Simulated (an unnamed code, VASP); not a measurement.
# SrNb: VASP beside the unnamed code

```
Sr Nb
1.0
     4.58427    0.00000    0.00000
     0.00000    3.42563    0.00000
     0.00000    0.00000    8.45468
Sr Nb
2 2
Direct
  0.75000 0.00000 0.70232
  0.25000 0.00000 0.29768
  0.25000 0.50000 0.94784
  0.75000 0.50000 0.05216
```

Change from the starting cell: species swapped into the BaMg type (Pmma, No. 51).

Alike in both runs: functional PBE; k mesh 8 × 10 × 4; occupations gaussian, width 0.1 eV; no spin polarisation.

The unnamed code relaxed the structure, and its values are those at the end. VASP's run is a single point on that final structure, the one shown.

|  | VASP | unnamed code |
| --- | --- | --- |
| version | VASP 6.6.1 | unnamed code |
| potentials or method | VASP PAW PBE potentials, release 64 (Sr_sv, Nb_sv) | scalar-relativistic, plane waves, PAW |
| plane-wave cutoff (eV) | 520 | 420 |
| valence electrons in the cell | 46 | 46 |

```tsv
	VASP	unnamed code	unnamed code less VASP
gap on the k mesh at the Fermi level (eV)	none	none	-
pressure (GPa)	0.0	0.0	0.00
```

A gap of «none» marks a metal or a gap that the smearing closes.

How long it took:

|  | VASP | unnamed code |
| --- | --- | --- |
| wall time | not given | 197 s |
| run on | 1 core | 1 thread |
| processor | AMD EPYC 9R45 (Zen 5) | Arm Neoverse N1 |
| launch command | `mpirun -np 1 vasp_std > vasp.out` | `dft run input.yaml --threads 1 --pin off --max-ram 2560MiB --backend cpu --events-out ev --progress --plain --runs-dir out` |

Each run was timed once on a shared host, so it is rough. The unnamed code's time covers its whole relaxation, of 6 steps. The unnamed code was a development build.
